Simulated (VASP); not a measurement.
# Ta (Fm-3m) in VASP: further runs, part 2 of 2

VASP 6.6.1. Earlier steps stand in the parts before.

### Step 3. Single point, PBE (volume scaled by 0.9405)

File INCAR:

```
SYSTEM = Ta
ALGO = Normal
EDIFF = 1E-6
ENCUT = 520
GGA = PE
ISIF = 2
ISMEAR = -1
LASPH = .TRUE.
LCHARG = .TRUE.
LELF = .TRUE.
LREAL = .FALSE.
LVHAR = .TRUE.
LWAVE = .FALSE.
NBANDS = 12
NELM = 60
PREC = Accurate
SIGMA = 0.05
```

File KPOINTS:

```
k-points
0
G
  14 14 14
  0 0 0
```

File POSCAR:

```
Ta
1.0
    0.0000000000      2.0685896790      2.0685896790
    2.0685896790      0.0000000000      2.0685896790
    2.0685896790      2.0685896790      0.0000000000
Ta
1
Direct
    0.0000000000      0.0000000000      0.0000000000
```

Potentials or basis: VASP PAW PBE potentials, release 64 (Ta_pv).

Command:

```
$ cat potpaw_PBE.64/Ta_pv/POTCAR > POTCAR
$ mpirun -np 1 vasp_std > vasp.out
```

OUTCAR:

```text
SYSTEM = Ta
   EDIFF = 1E-6
   ENCUT = 520
   GGA = PE
   ISIF = 2
   ISMEAR = -1
   LASPH = .TRUE.
   LREAL = .FALSE.
   NELM = 60
   PREC = Accurate

 ion  position               nearest neighbor table
   1  0.000  0.000  0.000-

  LATTYP: Found a face centered cubic cell.
 ALAT       =     4.1371793580

  Lattice vectors:

 A1 = (   0.0000000000,   2.0685896790,   2.0685896790)
 A2 = (   2.0685896790,   0.0000000000,   2.0685896790)
 A3 = (   2.0685896790,   2.0685896790,   0.0000000000)

Analysis of symmetry for initial positions (statically):
=====================================================================
 Subroutine PRICEL returns:
 Original cell was already a primitive cell.

 Routine SETGRP: Setting up the symmetry group for a
 face centered cubic supercell.

 Subroutine GETGRP returns: Found 48 space group operations
 (whereof 48 operations were pure point group operations)
 out of a pool of 48 trial point group operations.

The static configuration has the point symmetry O_h .

Analysis of symmetry for dynamics (positions and initial velocities):
=====================================================================
 Subroutine PRICEL returns:
 Original cell was already a primitive cell.

 Routine SETGRP: Setting up the symmetry group for a
 face centered cubic supercell.

 Subroutine GETGRP returns: Found 48 space group operations
 (whereof 48 operations were pure point group operations)
 out of a pool of 48 trial point group operations.

The dynamic configuration has the point symmetry O_h .

 Subroutine INISYM returns: Found 48 space group operations
 (whereof 48 operations are pure point group operations),
 and found     1 'primitive' translations

----------------------------------------------------------------------------------------

                                     Primitive cell

  volume of cell :      17.7033

  direct lattice vectors                    reciprocal lattice vectors
     0.000000000  2.068589679  2.068589679    -0.241710575  0.241710575  0.241710575
     2.068589679  0.000000000  2.068589679     0.241710575 -0.241710575  0.241710575
     2.068589679  2.068589679  0.000000000     0.241710575  0.241710575 -0.241710575

  length of vectors
     2.925427579  2.925427579  2.925427579     0.418654996  0.418654996  0.418654996

  position of ions in fractional coordinates (direct lattice)
     0.000000000  0.000000000  0.000000000

  ion indices of the primitive-cell ions
   primitive index   ion index
                 1           1

----------------------------------------------------------------------------------------

 KPOINTS: k-points

Automatic generation of k-mesh.
 Grid dimensions read from file:
 generate k-points for:   14   14   14

 Generating k-lattice:

  Cartesian coordinates                     Fractional coordinates (reciprocal lattice)
    -0.017265041  0.017265041  0.017265041     0.071428571  0.000000000  0.000000000
     0.017265041 -0.017265041  0.017265041     0.000000000  0.071428571  0.000000000
     0.017265041  0.017265041 -0.017265041     0.000000000  0.000000000  0.071428571

  Length of vectors
     0.029903928  0.029903928  0.029903928

  Shift w.r.t. Gamma in fractional coordinates (k-lattice)
     0.000000000  0.000000000  0.000000000

 Subroutine IBZKPT returns following result:
 ===========================================

 Found    104 irreducible k-points:

 Following reciprocal coordinates:
            Coordinates               Weight
  0.000000  0.000000  0.000000      1.000000
  0.071429  0.000000  0.000000      8.000000
  0.142857  0.000000  0.000000      8.000000
  0.214286  0.000000  0.000000      8.000000
  0.285714  0.000000  0.000000      8.000000
  0.357143  0.000000  0.000000      8.000000
[... 16 lines left out ...]
  0.214286  0.142857  0.000000     24.000000
  0.285714  0.142857  0.000000     24.000000
 [... further k-points ...]
   k-points           NKPTS =    104   k-points in BZ     NKDIM =    104   number of bands    NBANDS=     12
   number of dos      NEDOS =    301   number of ions     NIONS =      1
   total plane-waves  NPLWV =  13824
   dimension x,y,z NGX =    24 NGY =   24 NGZ =   24
   dimension x,y,z NGXF=    48 NGYF=   48 NGZF=   48
   ions per type =               1
   NGX,Y,Z   is equivalent  to a cutoff of  13.64, 13.64, 13.64 a.u.
   NGXF,Y,Z  is equivalent  to a cutoff of  27.28, 27.28, 27.28 a.u.
 SYSTEM =  Ta
   PREC   = accura    normal or accurate (medium, high low for compatibility)
   ISTART =      0    job   : 0-new  1-cont  2-samecut
   ICHARG =      2    charge: 1-file 2-atom 10-const
   ISPIN  =      1    spin polarized calculation?
   LNONCOLLINEAR =      F non collinear calculations
   LSORBIT =      F    spin-orbit coupling
   LASPH  =      T    aspherical Exc in radial PAW
   ENCUT  =  520.0 eV  38.22 Ry    6.18 a.u.   5.44  5.44  5.44*2*pi/ulx,y,z
   NELM   =     60;   NELMIN=  2; NELMDL= -5     # of ELM steps
   EDIFF  = 0.1E-05   stopping-criterion for ELM
   LREAL  =      F    real-space projection
   EDIFFG = 0.1E-04   stopping-criterion for IOM
   NSW    =      0    number of steps for IOM
   IBRION =     -1    ionic relax: 0-MD 1-quasi-New 2-CG
   NFREE  =      0    steps in history (QN), initial steepest desc. (CG)
   ISIF   =      2    stress and relaxation
   ISYM   =      2    0-nonsym 1-usesym 2-fastsym
   POTIM  = 0.5000    time-step for ionic-motion
   TEBEG  =    0.0;   TEEND  =   0.0 temperature during run
   PSTRESS=    0.0 pullay stress
   NELECT =      11.0000    total number of electrons
   NUPDOWN=      -1.0000    fix difference up-down
   EMIN   =  10.00;   EMAX   =-10.00  energy-range for DOS
   EFERMI =   0.00;   METHOD = LEGACY
   ISMEAR =    -1;   SIGMA  =   0.05  broadening in eV -4-tet -1-fermi 0-gaus
   EFERMI_NEDOS =   21; number of points for ismear=-14 and -15
   IALGO  =     38    algorithm
   IMIX   =      4    mixing-type and parameters
     AMIX     =   0.40;   BMIX     =  1.00
     AMIX_MAG =   1.60;   BMIX_MAG =  1.00
  volume/ion in A,a.u.               =      17.70       119.47
  Fermi-wavevector in a.u.,A,eV,Ry     =   1.396973  2.639896 26.552230  1.951534
  Thomas-Fermi vector in A             =   2.520275
   LORBIT       =      0    0 simple, 1 ext, 2 COOP (PROOUT), +10 PAW based schemes
   GGA     = PE    functional components
   LHFCALC =     F    Hartree Fock is set to
   AEXX    =    0.0000 exact exchange contribution
   IVDW    =     0    specifies the selected vdW correction
   LEPSILON=     F    determine dielectric tensor
   LRPA    =     F    only Hartree local field effects (RPA)
 non-spin polarized calculation
  energy-cutoff  :      520.00
  volume of cell :       17.70
 maximum number of plane-waves:       531
 NGX is ok and might be reduce to    24
   NGX = 11   NGY = 11   NGZ = 11

 number of electron      11.0000000 magnetization

 Free energy of the ion-electron system (eV)
  ---------------------------------------------------
  ext. energy  EPLUGINS =         0.00000000
  ---------------------------------------------------
  free energy    TOTEN  =       -11.53335159 eV

  energy without entropy =      -11.52395629  energy(sigma->0) =      -11.52865394

 E-fermi :   6.0376     XC(G=0): -12.7092

 val. band max:        6.0269329214   @ k =  -0.4286   0.2143   0.0714
 cond. band min:       6.0705432350   @ k =   0.3571   0.2143   0.0714
 fundamental gap:      0.0436103136
 Fermi energy:         6.0375671619

 k-point     1 :       0.0000    0.0000    0.0000
  band No.  band energies     occupation
      1     -27.3870      2.00000
      2     -27.3870      2.00000
      3     -27.3870      2.00000
      4      -2.3574      2.00000
      5       6.4435      0.00060
      6       6.4435      0.00060
      7       6.4435      0.00060
      8       9.6923      0.00000
      9       9.6923      0.00000
     10      18.6510      0.00000
     11      20.3478      0.00000
     12      23.7985      0.00000

 k-point     2 :       0.0714    0.0000    0.0000
  band No.  band energies     occupation
      1     -27.4535      2.00000
      2     -27.3953      2.00000
      3     -27.3953      2.00000
      4      -2.1375      2.00000
      5       6.2528      0.02665
      6       6.5477      0.00007
      7       6.5477      0.00007
      8       9.5866      0.00000
      9       9.5866      0.00000
     10      19.1117      0.00000
     11      20.3475      0.00000
     12      22.7700      0.00000
[... 316 lines left out ...]
 k-point    24 :       0.2857    0.1429    0.0000
  band No.  band energies     occupation
      1     -28.0212      2.00000
      2     -27.5558      2.00000
      3     -27.5437      2.00000
      4       0.3307      2.00000
      5       4.5914      2.00000
      6       6.5718      0.00005
      7       7.5948      0.00000
      8       8.9556      0.00000
      9      10.7554      0.00000
     10      20.3136      0.00000
     11      20.4691      0.00000
     12      23.6247      0.00000

 [... further k-points ...]
[... 5 lines left out ...]
  --------------------------------------------------------------------------------------
  -------------------------------------------------------------------------------------
  Total        1.4572745      1.4572745      1.4572745      0.0000000     -0.0000000      0.0000000
  in kB      131.8860624    131.8860624    131.8860624      0.0000000     -0.0000000      0.0000000
  external PRESSURE =     131.8860624 kB  Pullay stress =       0.0000000 kB

 VOLUME and BASIS-vectors are now :
 -----------------------------------------------------------------------------
  energy-cutoff  :      520.00
  volume of cell :       17.70
      direct lattice vectors                 reciprocal lattice vectors
     0.000000000  2.068589679  2.068589679    -0.241710575  0.241710575  0.241710575
     2.068589679  0.000000000  2.068589679     0.241710575 -0.241710575  0.241710575
     2.068589679  2.068589679  0.000000000     0.241710575  0.241710575 -0.241710575

 POSITION                                       TOTAL-FORCE (eV/Angst)
 -----------------------------------------------------------------------------------
      0.00000      0.00000      0.00000         0.000000      0.000000     -0.000000
 -----------------------------------------------------------------------------------
    total drift:                               -0.000000      0.000000      0.000000

  FREE ENERGIE OF THE ION-ELECTRON SYSTEM (eV)
  ---------------------------------------------------
  free  energy   TOTEN  =       -11.5333515892 eV

  energy  without entropy=      -11.5239562886  energy(sigma->0) =      -11.52865394
```

Run time: 22 s. Hardware: 1 thread of AMD EPYC 7R43 (Zen 3), shared host; peak memory 0.12 GiB.

Results:

| Item | Value |
| --- | --- |
| Free energy | -11.5334 eV |
| Pressure | 13.2 GPa |

Caveat: spin-orbit coupling is left out, which moves the levels of the heavy elements.

### Step 4. Single point, PBE (volume scaled by 0.98)

File INCAR:

```
PREC     = Accurate       # precision mode
ENCUT    = 520            # plane-wave cutoff, eV
EDIFF    = 1E-7           # SCF threshold, eV
ISMEAR   = -1             # smearing method
SIGMA    = 0.05           # smearing width, eV
LREAL    = F              # projectors in reciprocal space
LASPH    = T              # aspherical terms in the spheres
NELM     = 60             # most SCF steps
ALGO     = Normal         # electronic algorithm
ISIF     = 2              # what is computed and relaxed
LWAVE    = F              # write WAVECAR
LCHARG   = F              # write CHGCAR
GGA      = PE             # functional
NBANDS   = 12             # bands
```

File KPOINTS:

```
Automatic mesh
0
Gamma
  14 14 14
```

File POSCAR:

```
Ta
1.0
    0.0000000000      2.0971529810      2.0971529810
    2.0971529810      0.0000000000      2.0971529810
    2.0971529810      2.0971529810      0.0000000000
Ta
1
Direct
    0.0000000000      0.0000000000      0.0000000000
```

Command:

```
$ cat potpaw_PBE.64/Ta_pv/POTCAR > POTCAR
$ mpirun -np 1 vasp_std > vasp.out
```

It took 21 s on 1 thread of AMD EPYC 7R43 (Zen 3), shared host; peak memory 0.12 GiB.

Results (log left out):

| Item | Value |
| --- | --- |
| Free energy | -11.5729 eV |
| Pressure | 4.0 GPa |

Levels at points of the mesh, in eV from the Fermi level:
```
           k point  band 1  band 2  band 3  band 4  band 5  band 6  band 7  band 8  band 9  band 10
(0.00, 0.00, 0.00)  -33.57  -33.57  -33.57   -8.21    0.43    0.43    0.43    3.50    3.50    12.50
(0.50, 0.00, 0.00)  -34.65  -33.71  -33.71   -4.70    0.20    0.20    0.73    5.90    5.90    10.25
(0.50, 0.50, 0.00)  -34.58  -33.96  -33.96   -4.50   -3.44    2.98    5.88    6.60    6.60    11.21
```

Caveat: spin-orbit coupling is left out, which moves the levels of the heavy elements.

### Step 5. Summary

| cell | gap on the mesh (eV) | pressure (GPa) |
| --- | --- | --- |
| a = 2.986 Å, angles 60.0°, 1 atom | none | 0.0 |
| a = 2.925 Å, angles 60.0°, 1 atom | none | 13.2 |
| a = 2.966 Å, angles 60.0°, 1 atom | none | 4.0 |

Alike in all rows: task single point; level PBE; potentials or basis VASP PAW PBE potentials, release 64 (Ta_pv); no spin polarisation; k mesh 14 × 14 × 14; cutoff (eV) 520; smearing fermi-dirac 0.05 eV.

Caveats: spin-orbit coupling is left out, which moves the levels of the heavy elements.

Absolute energies hang on the potentials; compare differences alone.
